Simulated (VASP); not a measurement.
# Mg3Cd2Te3 (I4/mmm) in VASP: notebook

Runs on Mg3Cd2Te3. Level: PBE. Tasks: relaxation of cell and atoms.

Program: VASP 6.6.1. These are calculated values, not measurements. Logs are shortened: lines on timing, memory, paths and dates and some standing lists are left out, and cuts for length are marked.

**1. The cell of the first run**

The structure is tetragonal, space group I4/mmm (No. 139). Conventional cell: a = 6.482 Å, b = 6.482 Å, c = 11.740 Å, α = 90.00°, β = 90.00°, γ = 90.00°. Mg (site symmetry mmm) has 2 Cd at 2.94 Å and 2 Mg at 3.24 Å and 6 Te at 3.24 to 4.05 Å within 4.1 Å. Within 3.3 Å of Mg (site symmetry 4/mmm) lie 2 Te at 2.43 Å and 4 Mg at 3.24 Å. Within 3.9 Å of Cd (site symmetry -4m2) lie 2 Mg at 2.94 Å and 4 Te at 3.28 Å. Te (site symmetry 4/mmm) has 4 Mg at 3.24 Å and 2 Te at 3.44 Å and 8 Cd at 4.37 Å within 4.4 Å. Te (site symmetry 4mm) has 1 Mg at 2.43 Å and 4 Cd at 3.28 Å within 3.3 Å.

The cell was generated, and may not be a known phase.

**2. Relaxation of cell and atoms, PBE**

The input, INCAR:

```
SYSTEM = Mg3Cd2Te3
ALGO = Fast
EDIFF = 1E-6
EDIFFG = -0.08
ENCUT = 600
GGA = PE
IBRION = 2
ISIF = 3
ISMEAR = 0
LASPH = .True.
LCHARG = .False.
LREAL = .False.
LWAVE = .False.
NELM = 60
NSW = 36
PREC = Accurate
SIGMA = 0.2
```

The input, KPOINTS:

```
k-points
0
Gamma
  4 4 4
  0 0 0
```

The input, POSCAR:

```
Mg3Cd2Te3
1.0
   -3.2412257100      3.2412257100      5.8700774000
    3.2412257100     -3.2412257100      5.8700774000
    3.2412257100      3.2412257100     -5.8700774000
Mg Cd Te
3 2 3
Direct
    0.5000000000      0.0000000000      0.5000000000
    0.0000000000      0.5000000000      0.5000000000
    0.5000000000      0.5000000000      0.0000000000
    0.7500000000      0.2500000000      0.5000000000
    0.2500000000      0.7500000000      0.5000000000
    0.0000000000      0.0000000000      0.0000000000
    0.7072720200      0.7072720200      0.0000000000
    0.2927279800      0.2927279800      0.0000000000
```

Potentials or basis: VASP PAW PBE potentials, release 64 (Mg, Cd, Te).

On the command line:

```
> cat potpaw_PBE.64/Mg/POTCAR potpaw_PBE.64/Cd/POTCAR potpaw_PBE.64/Te/POTCAR > POTCAR
> mpirun -np 1 vasp_std > vasp.out
```

OUTCAR:

```text
SYSTEM = Mg3Cd2Te3
   EDIFF = 1E-6
   EDIFFG = -0.08
   ENCUT = 600
   GGA = PE
   IBRION = 2
   ISIF = 3
   ISMEAR = 0
   LASPH = .True.
   LREAL = .False.
   NELM = 60
   NSW = 36
   PREC = Accurate

 ion  position               nearest neighbor table
   1  0.500  0.000  0.500-   4 2.94   5 2.94   3 3.24   6 3.24   3 3.24   6 3.24
   2  0.000  0.500  0.500-   4 2.94   5 2.94   3 3.24   6 3.24   6 3.24   3 3.24
   3  0.500  0.500  0.000-   7 2.43   8 2.43   1 3.24   2 3.24   1 3.24   2 3.24
   4  0.750  0.250  0.500-   1 2.94   2 2.94   8 3.28   7 3.28   8 3.28   7 3.28
   5  0.250  0.750  0.500-   1 2.94   2 2.94   8 3.28   7 3.28   8 3.28   7 3.28
   6  0.000  0.000  0.000-   1 3.24   2 3.24   2 3.24   1 3.24   7 3.44   8 3.44
   7  0.707  0.707  0.000-   3 2.43   4 3.28   5 3.28   4 3.28   5 3.28   6 3.44
   8  0.293  0.293  0.000-   3 2.43   4 3.28   5 3.28   5 3.28   4 3.28   6 3.44

  LATTYP: Found a body centered tetragonal cell.
 ALAT       =     6.4824514200
 C/A-ratio  =     1.8110671472

  Lattice vectors:

 A1 = (  -3.2412257100,   3.2412257100,   5.8700774000)
 A2 = (   3.2412257100,  -3.2412257100,   5.8700774000)
 A3 = (   3.2412257100,   3.2412257100,  -5.8700774000)

Analysis of symmetry for initial positions (statically):
=====================================================================
 Subroutine PRICEL returns:
 Original cell was already a primitive cell.

 Routine SETGRP: Setting up the symmetry group for a
 body centered tetragonal supercell.

 Subroutine GETGRP returns: Found 16 space group operations
 (whereof 16 operations were pure point group operations)
 out of a pool of 16 trial point group operations.

The static configuration has the point symmetry D_4h.

Analysis of symmetry for dynamics (positions and initial velocities):
=====================================================================
 Subroutine PRICEL returns:
 Original cell was already a primitive cell.

 Routine SETGRP: Setting up the symmetry group for a
 body centered tetragonal supercell.

 Subroutine GETGRP returns: Found 16 space group operations
 (whereof 16 operations were pure point group operations)
 out of a pool of 16 trial point group operations.

The dynamic configuration has the point symmetry D_4h.

 Subroutine INISYM returns: Found 16 space group operations
 (whereof 16 operations are pure point group operations),
 and found     1 'primitive' translations

----------------------------------------------------------------------------------------

                                     Primitive cell

  volume of cell :     246.6734

  direct lattice vectors                    reciprocal lattice vectors
    -3.241225710  3.241225710  5.870077400     0.000000000  0.154262629  0.085177753
     3.241225710 -3.241225710  5.870077400     0.154262629  0.000000000  0.085177753
     3.241225710  3.241225710 -5.870077400     0.154262629  0.154262629  0.000000000

  length of vectors
     7.447744416  7.447744416  7.447744416     0.176216368  0.176216368  0.218160302

  position of ions in fractional coordinates (direct lattice)
     0.500000000  0.000000000  0.500000000
     0.000000000  0.500000000  0.500000000
     0.500000000  0.500000000  0.000000000
     0.750000000  0.250000000  0.500000000
     0.250000000  0.750000000  0.500000000
     0.000000000  0.000000000  0.000000000
     0.707272020  0.707272020  0.000000000
     0.292727980  0.292727980  0.000000000

  ion indices of the primitive-cell ions
   primitive index   ion index
                 1           1
                 2           2
                 3           3
                 4           4
                 5           5
                 6           6
                 7           7
                 8           8

----------------------------------------------------------------------------------------

 KPOINTS: k-points

Automatic generation of k-mesh.
 Grid dimensions read from file:
 generate k-points for:    4    4    4

 Generating k-lattice:

  Cartesian coordinates                     Fractional coordinates (reciprocal lattice)
     0.000000000  0.038565657  0.021294438     0.250000000  0.000000000 -0.000000000
     0.038565657  0.000000000  0.021294438     0.000000000  0.250000000 -0.000000000
     0.038565657  0.038565657  0.000000000     0.000000000  0.000000000  0.250000000

  Length of vectors
     0.044054092  0.044054092  0.054540076

  Shift w.r.t. Gamma in fractional coordinates (k-lattice)
     0.000000000  0.000000000  0.000000000

 Subroutine IBZKPT returns following result:
 ===========================================

 Found     13 irreducible k-points:

 Following reciprocal coordinates:
            Coordinates               Weight
  0.000000  0.000000  0.000000      1.000000
  0.250000  0.000000 -0.000000      8.000000
  0.500000  0.000000 -0.000000      4.000000
  0.250000  0.250000 -0.000000      8.000000
  0.500000  0.250000 -0.000000     16.000000
 -0.250000  0.250000  0.000000      4.000000
  0.500000  0.500000 -0.000000      2.000000
  0.250000  0.250000  0.250000      2.000000
 -0.250000  0.250000  0.250000      4.000000
  0.500000  0.500000  0.250000      4.000000
 -0.250000  0.500000  0.250000      8.000000
 -0.250000 -0.250000  0.250000      2.000000
  0.500000  0.500000  0.500000      1.000000
   k-points           NKPTS =     13   k-points in BZ     NKDIM =     13   number of bands    NBANDS=     29
   number of dos      NEDOS =    301   number of ions     NIONS =      8
   total plane-waves  NPLWV = 216000
   dimension x,y,z NGX =    60 NGY =   60 NGZ =   60
   dimension x,y,z NGXF=   120 NGYF=  120 NGZF=  120
   ions per type =               3   2   3
   NGX,Y,Z   is equivalent  to a cutoff of  13.39, 13.39, 13.39 a.u.
   NGXF,Y,Z  is equivalent  to a cutoff of  26.79, 26.79, 26.79 a.u.
 SYSTEM =  Mg3Cd2Te3
   PREC   = accura    normal or accurate (medium, high low for compatibility)
   ISTART =      0    job   : 0-new  1-cont  2-samecut
   ICHARG =      2    charge: 1-file 2-atom 10-const
   ISPIN  =      1    spin polarized calculation?
   LNONCOLLINEAR =      F non collinear calculations
   LSORBIT =      F    spin-orbit coupling
   LASPH  =      T    aspherical Exc in radial PAW
   ENCUT  =  600.0 eV  44.10 Ry    6.64 a.u.  14.87 14.87 14.87*2*pi/ulx,y,z
   NELM   =     60;   NELMIN=  2; NELMDL= -5     # of ELM steps
   EDIFF  = 0.1E-05   stopping-criterion for ELM
   LREAL  =      F    real-space projection
   EDIFFG = -.8E-01   stopping-criterion for IOM
   NSW    =     36    number of steps for IOM
   IBRION =      2    ionic relax: 0-MD 1-quasi-New 2-CG
   NFREE  =      1    steps in history (QN), initial steepest desc. (CG)
   ISIF   =      3    stress and relaxation
   ISYM   =      2    0-nonsym 1-usesym 2-fastsym
   POTIM  = 0.5000    time-step for ionic-motion
   TEBEG  =    0.0;   TEEND  =   0.0 temperature during run
   PSTRESS=    0.0 pullay stress
   NELECT =      48.0000    total number of electrons
   NUPDOWN=      -1.0000    fix difference up-down
   EMIN   =  10.00;   EMAX   =-10.00  energy-range for DOS
   EFERMI =   0.00;   METHOD = LEGACY
   ISMEAR =     0;   SIGMA  =   0.20  broadening in eV -4-tet -1-fermi 0-gaus
   EFERMI_NEDOS =   21; number of points for ismear=-14 and -15
   IALGO  =     68    algorithm
   IMIX   =      4    mixing-type and parameters
     AMIX     =   0.40;   BMIX     =  1.00
     AMIX_MAG =   1.60;   BMIX_MAG =  1.00
  volume/ion in A,a.u.               =      30.83       208.08
  Fermi-wavevector in a.u.,A,eV,Ry     =   0.948668  1.792723 12.244860  0.899972
  Thomas-Fermi vector in A             =   2.076879
   LORBIT       =      0    0 simple, 1 ext, 2 COOP (PROOUT), +10 PAW based schemes
   GGA     = PE    functional components
   LHFCALC =     F    Hartree Fock is set to
   AEXX    =    0.0000 exact exchange contribution
   IVDW    =     0    specifies the selected vdW correction
   LEPSILON=     F    determine dielectric tensor
   LRPA    =     F    only Hartree local field effects (RPA)
 conjugate gradient relaxation of ions
 non-spin polarized calculation
 RMM-DIIS sequential band-by-band and
 Gauss-broadening in eV      SIGMA  =   0.20
  energy-cutoff  :      600.00
  volume of cell :      246.67
 maximum number of plane-waves:      8274
   NGX = 29   NGY = 29   NGZ = 29

--------------------------------------- Ionic step        1  -------------------------------------------

 number of electron      47.9999994 magnetization

 Free energy of the ion-electron system (eV)
  ---------------------------------------------------
  ext. energy  EPLUGINS =         0.00000000
  ---------------------------------------------------
  free energy    TOTEN  =       -14.73552793 eV

  energy without entropy =      -14.60671708  energy(sigma->0) =      -14.67112251

------------------------ aborting loop because EDIFF is reached ----------------------------------------

  FORCE on cell =-STRESS in cart. coord.  units (eV):
  Direction    XX          YY          ZZ          XY          YZ          ZX
  --------------------------------------------------------------------------------------
  -------------------------------------------------------------------------------------
  Total       -3.8496649     -3.8496649     14.1889753      0.0000000     -0.0000000      0.0000000
  in kB      -25.0040950    -25.0040950     92.1593165      0.0000000     -0.0000000      0.0000000
  external PRESSURE =      14.0503755 kB  Pullay stress =       0.0000000 kB
[... 107 lines left out ...]
  FREE ENERGIE OF THE ION-ELECTRON SYSTEM (eV)
  ---------------------------------------------------
  free  energy   TOTEN  =       -15.6486942837 eV

  energy  without entropy=      -15.5905349220  energy(sigma->0) =      -15.61961460

[... ionic steps 4 to 9 ...]

--------------------------------------- Ionic step       10  -------------------------------------------

 number of electron      48.0000003 magnetization

------------------------ aborting loop because EDIFF is reached ----------------------------------------

  FORCE on cell =-STRESS in cart. coord.  units (eV):
  Direction    XX          YY          ZZ          XY          YZ          ZX
  --------------------------------------------------------------------------------------
  -------------------------------------------------------------------------------------
  Total       -0.5539460     -0.5539460      1.4186182      0.0000000     -0.0000000      0.0000000
  in kB       -3.6806786     -3.6806786      9.4259688      0.0000000     -0.0000000      0.0000000
  external PRESSURE =       0.6882038 kB  Pullay stress =       0.0000000 kB
[... 69 lines left out ...]
  energy  without entropy=      -15.8279234628  energy(sigma->0) =      -15.85318266

--------------------------------------- Ionic step       12  -------------------------------------------

 number of electron      48.0000007 magnetization

 Free energy of the ion-electron system (eV)
  ---------------------------------------------------
  ext. energy  EPLUGINS =         0.00000000
  ---------------------------------------------------
  free energy    TOTEN  =       -15.89300766 eV

  energy without entropy =      -15.84347677  energy(sigma->0) =      -15.86824221

 E-fermi :   3.4422     XC(G=0):  -8.7188

 val. band max:        3.4348270298   @ k =  -0.2500   0.2500   0.0000
 cond. band min:       3.5450038884   @ k =   0.2500   0.2500  -0.0000
 fundamental gap:      0.1101768586
 Fermi energy:         3.4421719148

 k-point     1 :       0.0000    0.0000    0.0000
  band No.  band energies     occupation
      1      -8.4080      2.00000
      2      -7.9338      2.00000
      3      -7.2941      2.00000
      4      -5.2937      2.00000
      5      -5.2897      2.00000
      6      -5.2897      2.00000
[... 440 lines left out ...]
  FREE ENERGIE OF THE ION-ELECTRON SYSTEM (eV)
  ---------------------------------------------------
  free  energy   TOTEN  =       -15.8930076565 eV

  energy  without entropy=      -15.8434767660  energy(sigma->0) =      -15.86824221

 reached required accuracy - stopping structural energy minimisation
```

Wall time 16 min (1 thread of Intel Xeon Platinum 8559C (Emerald Rapids), shared host); peak memory 0.58 GiB.

Results:

| Property | Result |
| --- | --- |
| Free energy | -15.8930 eV |
| Relaxed volume | 30.37 Å³/atom |
| Relaxed cell | a = 7.897 Å, b = 7.897 Å, c = 7.897 Å, α = 134.95°, β = 134.95°, γ = 65.61° |
| Space group after relaxing (to 0.1 Å) | I4/mmm (No. 139) |
| Energy gained by relaxing | 144.7 meV/atom |
| Ionic steps | 12 |
| Pressure after relaxing | 0.0 GPa |
| Largest force after relaxing | 0.015 eV/Å |
| Band gap on the k mesh | zero (bands 24 and 25 overlap by 1.95 eV) |

Forces on the atoms (eV/Å):
```
Mg   0.000  0.000  0.000
Mg   0.000  0.000  0.000
Mg   0.000  0.000  0.000
Cd   0.000  0.000  0.000
Cd   0.000  0.000  0.000
Te   0.000  0.000  0.000
Te   0.000  0.000  0.015
Te   0.000  0.000 -0.015
```

The path:
```csv
step,energy change (eV),largest force (eV/Å),pressure (GPa),volume (Å³)
1,0.0000,1.9643,1.41,246.67
2,-0.8906,0.1736,-1.78,255.49
3,-0.9132,0.3580,-2.10,257.25
4,-1.0751,0.3809,-0.56,242.60
5,-1.0821,0.3837,-0.14,239.45
6,-1.0821,0.3840,-0.09,239.10
7,-1.0975,0.3326,0.02,238.49
8,-1.1166,0.0808,0.41,236.65
9,-1.1259,0.0405,0.32,237.77
10,-1.1416,0.0878,0.07,241.13
11,-1.1429,0.1417,-0.01,242.42
12,-1.1575,0.0150,-0.03,242.98
```

Final structure:
```
CELL_PARAMETERS angstrom
-3.02529 3.02529 6.63709
3.02529 -3.02529 6.63709
3.02529 3.02529 -6.63709
ATOMIC_POSITIONS crystal
Mg 0.50000 0.00000 0.50000
Mg 0.00000 0.50000 0.50000
Mg 0.50000 0.50000 0.00000
Cd 0.75000 0.25000 0.50000
Cd 0.25000 0.75000 0.50000
Te 0.00000 0.00000 0.00000
Te 0.70293 0.70293 0.00000
Te 0.29707 0.29707 0.00000
```

Levels at points of the mesh, in eV from the Fermi level:
| k point | band 20 | band 21 | band 22 | band 23 | band 24 | band 25 | band 26 | band 27 | band 28 | band 29 |
| --- | --- | --- | --- | --- | --- | --- | --- | --- | --- | --- |
| (0.00, 0.00, 0.00) | -2.58 | -2.49 | -2.23 | -2.23 | -1.44 | -0.81 | 0.77 | 1.43 | 1.43 | 2.01 |
| (0.50, 0.00, 0.00) | -2.66 | -2.58 | -1.65 | -1.54 | 0.25 | 0.30 | 0.37 | 1.13 | 1.91 | 2.15 |
| (0.50, 0.50, 0.00) | -1.93 | -1.49 | -1.16 | -0.14 | 1.03 | 1.06 | 1.29 | 2.12 | 2.12 | 2.41 |
| (0.50, 0.50, 0.50) | -2.58 | -2.16 | -2.16 | -1.78 | -0.83 | -0.71 | 0.49 | 1.04 | 1.04 | 1.05 |

Caveat: spin-orbit coupling is left out, which moves the levels of the heavy elements.

**3. Relaxation of cell and atoms, PBE**

This run uses another cell than the first one, of 31.25 Å³/atom.

The input, INCAR:

```
PREC = Accurate
ENCUT = 600
EDIFF = 1E-6
ISMEAR = 0
SIGMA = 0.2
LREAL = F
LASPH = T
NELM = 80
ALGO = Fast
ISIF = 3
LWAVE = F
LCHARG = F
GGA = PE
IBRION = 2
NSW = 36
EDIFFG = -0.08
```

The input, KPOINTS:

```
Automatic mesh
0
Gamma
  4 4 4
```

The input, POSCAR:

```
Mg3Cd2Te3
1.0
   -3.2907855900      3.2907855900      5.7723107200
    3.2907855900     -3.2907855900      5.7723107200
    3.2907855900      3.2907855900     -5.7723107200
Mg Cd Te
3 2 3
Direct
    0.5000000000      0.5000000000      0.0000000000
    0.5000000000      0.0000000000      0.5000000000
    0.0000000000      0.5000000000      0.5000000000
    0.2616624200      0.2616624200      0.0000000000
    0.7383375800      0.7383375800      0.0000000000
    0.7500000000      0.2500000000      0.5000000000
    0.2500000000      0.7500000000      0.5000000000
    0.0000000000      0.0000000000      0.0000000000
```

Potentials or basis: VASP PAW PBE potentials, release 64 (Mg, Cd, Te).

On the command line:

```
> cat potpaw_PBE.64/Mg/POTCAR potpaw_PBE.64/Cd/POTCAR potpaw_PBE.64/Te/POTCAR > POTCAR
> mpirun -np 1 vasp_std > vasp.out
```

Wall time 14 min (1 thread of Intel Xeon Platinum 8559C (Emerald Rapids), shared host); peak memory 0.58 GiB.

It converged, with:

```
Free energy                           : -16.9881 eV
Relaxed volume                        : 28.50 Å³/atom
Relaxed cell                          : a = 7.427 Å, b = 7.427 Å, c = 7.427 Å, α = 131.05°, β = 131.05°, γ = 71.73°
Space group after relaxing (to 0.1 Å) : I4/mmm (No. 139)
Energy gained by relaxing             : 49.5 meV/atom
Ionic steps                           : 11
Pressure after relaxing               : 0.0 GPa
Largest force after relaxing          : 0.077 eV/Å
Band gap on the k mesh                : zero (bands 24 and 25 overlap by 1.35 eV)
```

Forces in eV/Å, atoms in the order of the input:
```
Mg   0.000  0.000  0.000
Mg   0.000  0.000  0.000
Mg   0.000  0.000  0.000
Cd   0.000  0.000 -0.077
Cd   0.000  0.000  0.077
Te   0.000  0.000  0.000
Te   0.000  0.000  0.000
Te   0.000  0.000  0.000
```

Stress tensor (GPa, compression positive):
```
-0.10  0.00  0.00
 0.00 -0.10  0.00
 0.00  0.00  0.21
```

The path:
```csv
step,energy change (eV),largest force (eV/Å),pressure (GPa),volume (Å³)
1,0.0000,0.4794,-1.86,250.04
2,-0.1948,0.3699,-0.69,237.11
3,-0.2729,0.2674,0.76,225.84
4,-0.2749,0.2468,1.11,223.59
5,-0.3650,0.2010,0.67,223.81
6,-0.3740,0.1953,0.60,223.79
7,-0.3758,0.1969,0.60,223.81
8,-0.3873,0.1787,-0.14,228.37
9,-0.3874,0.1785,-0.15,228.46
10,-0.3920,0.1361,-0.09,228.26
11,-0.3962,0.0770,0.00,227.96
```

Final structure:
```cif
data_structure
_symmetry_space_group_name_H-M 'P 1'
_symmetry_Int_Tables_number 1
_cell_length_a 7.4273
_cell_length_b 7.4273
_cell_length_c 7.4273
_cell_angle_alpha 131.051
_cell_angle_beta 131.051
_cell_angle_gamma 71.733
_cell_volume 227.96
loop_
_atom_site_label
_atom_site_type_symbol
_atom_site_fract_x
_atom_site_fract_y
_atom_site_fract_z
_atom_site_occupancy
Mg1 Mg 0.50000 0.50000 0.00000 1
Mg2 Mg 0.50000 0.00000 0.50000 1
Mg3 Mg 0.00000 0.50000 0.50000 1
Cd1 Cd 0.24992 0.24992 0.00000 1
Cd2 Cd 0.75008 0.75008 0.00000 1
Te1 Te 0.75000 0.25000 0.50000 1
Te2 Te 0.25000 0.75000 0.50000 1
Te3 Te 0.00000 0.00000 0.00000 1
```

Levels at points of the mesh, in eV from the Fermi level:
```tsv
k point	band 21	band 22	band 23	band 24	band 25	band 26	band 27	band 28
(0.00, 0.00, 0.00)	-3.34	-2.09	-2.09	-1.47	-0.22	1.15	1.15	2.17
(0.50, 0.00, 0.00)	-2.34	-1.95	-0.88	-0.60	0.19	0.57	1.70	2.13
(0.50, 0.50, 0.00)	-1.54	-0.95	-0.88	0.83	1.30	1.44	1.98	2.08
(0.50, 0.50, 0.50)	-2.43	-2.09	-2.09	-0.85	-0.53	-0.18	1.03	1.03
```

Caveat: spin-orbit coupling is left out, which moves the levels of the heavy elements; the relaxation stopped at a loose force limit of 0.08 eV/Å, so its end isn't a converged minimum.

The gap in the log of VASP goes by the Fermi energy; the results here count the filled bands.